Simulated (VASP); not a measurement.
# SnGeH in VASP: a series of runs, part 2 of 2

VASP 6.6.1.

## 3. Single point, PBE+D3(BJ), collinear spin

INCAR reads:

```
SYSTEM = SnGeH
  ALGO = Normal
  DIPOL = 0.5 0.5 0.311
  EDIFF = 1E-6
  ENCUT = 410
  GGA = PE
  GGA_COMPAT = .False.
  IDIPOL = 3
  ISIF = 2
  ISMEAR = 0
  ISPIN = 2
  IVDW = 12
  LASPH = .True.
  LCHARG = .False.
  LDIPOL = .True.
  LORBIT = 11
  LREAL = .False.
  LWAVE = .False.
  MAGMOM = 0 0 1
  NBANDS = 26
  NELM = 200
  NELMDL = -8
  PREC = Accurate
  SIGMA = 0.05
```

KPOINTS reads:

```
k-points
0
Gamma
  6 6 1
  0 0 0
```

POSCAR reads:

```
SnGeH
1.0
    4.3384064002      0.0000000000      0.0000000000
   -2.1692032001      3.7571701546      0.0000000000
    0.0000000000      0.0000000000     18.1770937328
Ge Sn H
1 1 1
Direct
    0.3333333333      0.6666666667      0.2628084447
    0.6666666667      0.3333333333      0.2200571807
    0.5555555556      1.3333333333      0.4498570483
```

Potentials or basis: VASP PAW PBE potentials, release 64 (Ge_d, Sn_d, H).

The run is started by

```
$ cat potpaw_PBE.64/Ge_d/POTCAR potpaw_PBE.64/Sn_d/POTCAR potpaw_PBE.64/H/POTCAR > POTCAR
$ mpirun -np 1 vasp_std > vasp.out
```

OUTCAR:

```text
SYSTEM = SnGeH
   EDIFF = 1E-6
   ENCUT = 410
   GGA = PE
   ISIF = 2
   ISMEAR = 0
   ISPIN = 2
   IVDW = 12
   LASPH = .True.
   LORBIT = 11
   LREAL = .False.
   NELM = 200
   NELMDL = -8
   PREC = Accurate
 IVDW          = 12

 ion  position               nearest neighbor table
   1  0.333  0.667  0.263-   2 2.62   2 2.62   2 2.62
   2  0.667  0.333  0.220-   1 2.62   1 2.62   1 2.62
   3  0.556  0.333  0.450-

  LATTYP: Found a hexagonal cell.
 ALAT       =     4.3384064002
 C/A-ratio  =     4.1898088966

  Lattice vectors:

 A1 = (   4.3384064002,   0.0000000000,   0.0000000000)
 A2 = (  -2.1692032001,   3.7571701546,   0.0000000000)
 A3 = (   0.0000000000,   0.0000000000,  18.1770937328)

Analysis of symmetry for initial positions (statically):
=====================================================================
 Subroutine PRICEL returns:
 Original cell was already a primitive cell.

 Routine SETGRP: Setting up the symmetry group for a
 hexagonal supercell.

[... 1354 lines left out ...]
 vacuum level on the upper side and lower side of the slab       (xc-potential included)         0.037        -0.249

 Edisp (eV)   -0.34411

 E8    (eV) :    -0.1640

  FORCE on cell =-STRESS in cart. coord.  units (eV):
  Direction    XX          YY          ZZ          XY          YZ          ZX
  --------------------------------------------------------------------------------------
  -------------------------------------------------------------------------------------
  Total      -0.13396    -0.13533    -0.21000    -0.00112     0.00089    -0.00627
  in kB      -0.72439    -0.73181    -1.13557    -0.00603     0.00481    -0.03389
  external pressure =       -0.86 kB  Pullay stress =        0.00 kB

 VOLUME and BASIS-vectors are now :
 -----------------------------------------------------------------------------
  energy-cutoff  :      410.00
  volume of cell :      296.29
      direct lattice vectors                 reciprocal lattice vectors
     4.338406400  0.000000000  0.000000000     0.230499383  0.133078881  0.000000000
    -2.169203200  3.757170155  0.000000000     0.000000000  0.266157762  0.000000000
     0.000000000  0.000000000 18.177093733     0.000000000  0.000000000  0.055014295

 POSITION                                       TOTAL-FORCE (eV/Angst)
 -----------------------------------------------------------------------------------
     -0.00000      2.50478      4.77709        -0.000816      0.000031      0.034070
      2.16920      1.25239      4.00000         0.002219     -0.000234     -0.002932
      1.68716      1.25239      8.17709        -0.001404      0.000203     -0.031138
 -----------------------------------------------------------------------------------
    total drift:                               -0.000040     -0.000000      0.000143

  FREE ENERGIE OF THE ION-ELECTRON SYSTEM (eV)
  ---------------------------------------------------
  free  energy   TOTEN  =        -8.8279145506 eV

  energy  without entropy=       -8.8278347265  energy(sigma->0) =       -8.82787464

 vacuum level on the upper side and lower side of the slab         1.958         1.672

 total charge

# of ion       s       p       d       tot
------------------------------------------
    1        1.197   1.104   9.988  12.289
    2        1.205   1.106   9.970  12.281
    3        0.380   0.000   0.000   0.380
--------------------------------------------------
tot          2.782   2.210  19.958  24.950

 magnetization (x)

# of ion       s       p       d       tot
------------------------------------------
    1        0.002   0.002   0.000   0.003
    2        0.000   0.004   0.000   0.004
    3        0.379   0.000   0.000   0.379
--------------------------------------------------
tot          0.381   0.006   0.000   0.387
```

OSZICAR:

```text
N       E                     dE             d eps       ncg     rms          rms(c)
DAV:   1     0.174846294188E+03    0.17485E+03   -0.12767E+04  2368   0.970E+02
DAV:   2     0.149032665555E+02   -0.15994E+03   -0.15439E+03  2224   0.254E+02
DAV:   3    -0.750382717148E+01   -0.22407E+02   -0.22283E+02  2684   0.107E+02
[... 19 lines left out ...]
DAV:  23    -0.848371440979E+01   -0.67265E-04   -0.30350E-06  1958   0.443E-03    0.787E-04
DAV:  24    -0.848377899196E+01   -0.64582E-04   -0.15706E-06  1932   0.340E-03    0.513E-04
DAV:  25    -0.848379678639E+01   -0.17794E-04   -0.30298E-07  1858   0.171E-03    0.401E-04
DAV:  26    -0.848380430586E+01   -0.75195E-05   -0.17350E-07  1748   0.114E-03    0.215E-04
DAV:  27    -0.848380782024E+01   -0.35144E-05   -0.10977E-07  1768   0.101E-03    0.138E-04
DAV:  28    -0.848380852330E+01   -0.70306E-06   -0.22628E-08  1776   0.622E-04
   1 F= -.88279146E+01 E0= -.88278746E+01  d E =-.798242E-04  mag=     0.9996
```

Run time: 9.4 min. Hardware: 1 thread of AMD EPYC 9755, shared host; peak memory 0.45 GiB.

What came out:

* Free energy: -8.8279 eV
* Largest force: 0.034 eV/Å
* Band gap on the k mesh: 0.18 eV
* Net moment: 1.00 μB per cell
* Site moments: Ge +0.00; Sn +0.00; H +0.38 μB
* Valence electrons inside the program's atomic spheres: Ge 12.29; Sn 12.28; H 0.38
* Dispersion energy per atom: -0.115 eV

Forces on the atoms (eV/Å):
```
Ge  -0.001  0.000  0.034
Sn   0.002  0.000 -0.003
H   -0.001  0.000 -0.031
```

Levels at points of the mesh, in eV from the valence-band top:
Spin up:
```tsv
k point	band 13	band 14	band 15	band 16	band 17	band 18
(0.00, 0.00, 0.00)	-2.98	-0.18	-0.18	0.52	2.37	3.75
(0.50, 0.00, 0.00)	-2.94	-1.56	-0.93	0.72	1.74	4.98
(0.00, 0.50, 0.00)	-2.93	-1.56	-0.94	0.73	1.73	4.99
(0.50, 0.50, 0.00)	-2.92	-1.56	-0.96	0.75	1.73	4.88
```
Spin down:
```tsv
k point	band 10	band 11	band 12	band 13	band 14	band 15	band 16	band 17	band 18	band 19
(0.00, 0.00, 0.00)	-21.09	-10.13	-3.24	-0.17	-0.17	0.42	1.96	3.22	3.75	3.75
(0.50, 0.00, 0.00)	-21.08	-8.41	-6.51	-1.56	-0.98	0.73	1.71	3.94	5.29	5.89
(0.00, 0.50, 0.00)	-21.08	-8.41	-6.52	-1.56	-0.98	0.73	1.72	3.89	5.25	6.11
(0.50, 0.50, 0.00)	-21.08	-8.41	-6.52	-1.56	-0.97	0.71	1.73	3.91	5.16	6.30
```

Caveat: spin-orbit coupling is left out, which moves the levels of the heavy elements.

## 4. Single point, PBE+D3(BJ), collinear spin

INCAR reads:

```
SYSTEM = SnGeH
ALGO = Normal
DIPOL = 0.5 0.5 0.311
EDIFF = 1E-6
ENCUT = 410
GGA = PE
GGA_COMPAT = .False.
IDIPOL = 3
ISIF = 2
ISMEAR = 0
ISPIN = 2
IVDW = 12
LASPH = .True.
LCHARG = .False.
LDIPOL = .True.
LORBIT = 11
LREAL = .False.
LWAVE = .False.
MAGMOM = 0 0 1
NBANDS = 26
NELM = 200
NELMDL = -8
PREC = Accurate
SIGMA = 0.05
```

KPOINTS is that of step 3.

Edit POSCAR of step 3 so:

```diff
@@ -10,2 +10,2 @@
     0.6666666667      0.3333333333      0.2200571807
-    0.5555555556      1.3333333333      0.4498570483
+    1.2222222222      0.8888888889      0.4498570483
```

The run is started by

```
$ cat potpaw_PBE.64/Ge_d/POTCAR potpaw_PBE.64/Sn_d/POTCAR potpaw_PBE.64/H/POTCAR > POTCAR
$ mpirun -np 1 vasp_std > vasp.out
```

Run time: 3.5 min. Hardware: 1 thread of Oxide Virtual Turin-like, shared host; peak memory 0.48 GiB.

Results (log left out):

| Item | Value |
| --- | --- |
| Free energy | -8.8310 eV |
| Largest force | 0.045 eV/Å |
| Band gap on the k mesh | 0.15 eV |
| Net moment | 1.00 μB per cell |
| Site moments | Ge -0.00; Sn +0.01; H +0.38 μB |
| Valence electrons inside the program's atomic spheres | Ge 12.29; Sn 12.28; H 0.38 |
| Dispersion energy per atom | -0.115 eV |

Forces in eV/Å, atoms in the order of the input:
```
Ge   0.001 -0.003  0.045
Sn  -0.003  0.006 -0.006
H    0.002 -0.003 -0.040
```

Levels at points of the mesh, in eV from the valence-band top:
Spin up:
```
           k point  band 13  band 14  band 15  band 16  band 17  band 18
(0.00, 0.00, 0.00)    -2.99    -0.21    -0.21     0.47     2.35     3.70
(0.50, 0.00, 0.00)    -2.98    -1.60    -0.99     0.73     1.71     4.61
(0.00, 0.50, 0.00)    -2.98    -1.60    -1.00     0.74     1.71     4.60
(0.50, 0.50, 0.00)    -2.99    -1.60    -0.96     0.68     1.69     4.95
```
Spin down:
```
           k point  band 12  band 13  band 14  band 15  band 16  band 17
(0.00, 0.00, 0.00)    -3.28    -0.21    -0.21     0.39     1.83     3.12
(0.50, 0.00, 0.00)    -6.55    -1.60    -1.01     0.67     1.67     3.87
(0.00, 0.50, 0.00)    -6.55    -1.60    -1.01     0.65     1.68     3.86
(0.50, 0.50, 0.00)    -6.55    -1.60    -1.03     0.70     1.69     3.61
```

Caveat: spin-orbit coupling is left out, which moves the levels of the heavy elements.

## 5. Single point, PBE+D3(BJ), collinear spin

INCAR is that of step 4.

KPOINTS is that of step 4.

Edit POSCAR of step 4 so:

```diff
@@ -10,2 +10,2 @@
     0.6666666667      0.3333333333      0.2200571807
-    1.2222222222      0.8888888889      0.4498570483
+    0.4444444444      1.1111111111      0.4498570483
```

The run is started by

```
$ cat potpaw_PBE.64/Ge_d/POTCAR potpaw_PBE.64/Sn_d/POTCAR potpaw_PBE.64/H/POTCAR > POTCAR
$ mpirun -np 1 vasp_std > vasp.out
```

Run time: 3.1 min. Hardware: 1 thread of Oxide Virtual Turin-like, shared host; peak memory 0.46 GiB.

The run converged. Its results:

```
Free energy                                           : -8.8289 eV
Largest force                                         : 0.038 eV/Å
Band gap on the k mesh                                : 0.18 eV
Net moment                                            : 1.00 μB per cell
Site moments                                          : Ge +0.00; Sn +0.01; H +0.38 μB
Valence electrons inside the program's atomic spheres : Ge 12.29; Sn 12.28; H 0.38
Dispersion energy per atom                            : -0.115 eV
```

Forces in eV/Å, atoms in the order of the input:
```
Ge  -0.001 -0.002  0.037
Sn   0.001  0.005 -0.004
H    0.000 -0.003 -0.034
```

Levels at points of the mesh, in eV from the valence-band top:
Spin up:
```tsv
k point	band 12	band 13	band 14	band 15	band 16	band 17	band 18	band 19
(0.00, 0.00, 0.00)	-3.49	-2.98	-0.19	-0.19	0.50	2.37	3.73	3.73
(0.50, 0.00, 0.00)	-6.53	-2.95	-1.57	-0.94	0.72	1.74	4.81	5.20
(0.00, 0.50, 0.00)	-6.53	-2.94	-1.57	-0.98	0.75	1.72	4.77	5.49
(0.50, 0.50, 0.00)	-6.53	-2.95	-1.57	-0.95	0.71	1.72	4.98	5.18
```
Spin down:
```csv
k point,band 12,band 13,band 14,band 15,band 16,band 17
"(0.00, 0.00, 0.00)",-3.25,-0.18,-0.18,0.42,1.92,3.19
"(0.50, 0.00, 0.00)",-6.52,-1.57,-0.99,0.72,1.69,3.92
"(0.00, 0.50, 0.00)",-6.53,-1.57,-0.98,0.69,1.72,3.89
"(0.50, 0.50, 0.00)",-6.53,-1.57,-0.99,0.72,1.71,3.80
```

Caveat: spin-orbit coupling is left out, which moves the levels of the heavy elements.

## 6. Overview

| cell | gap on the mesh (eV) | moment (μB) | largest force (eV/Å) |
| --- | --- | --- | --- |
| as given, atomic positions A | 0.07 | 1.00 | 0.07 |
| as given, atomic positions B | 0.18 | 1.00 | 0.03 |
| as given, atomic positions C | 0.15 | 1.00 | 0.05 |
| as given, atomic positions D | 0.18 | 1.00 | 0.04 |

Alike in all rows: task single point; level PBE+D3(BJ); potentials or basis VASP PAW PBE potentials, release 64 (Ge_d, Sn_d, H); spin collinear; k mesh 6 × 6 × 1; cutoff (eV) 410; smearing gaussian 0.05 eV.

Caveats: spin-orbit coupling is left out, which moves the levels of the heavy elements.

Absolute energies hang on the potentials; compare differences alone.
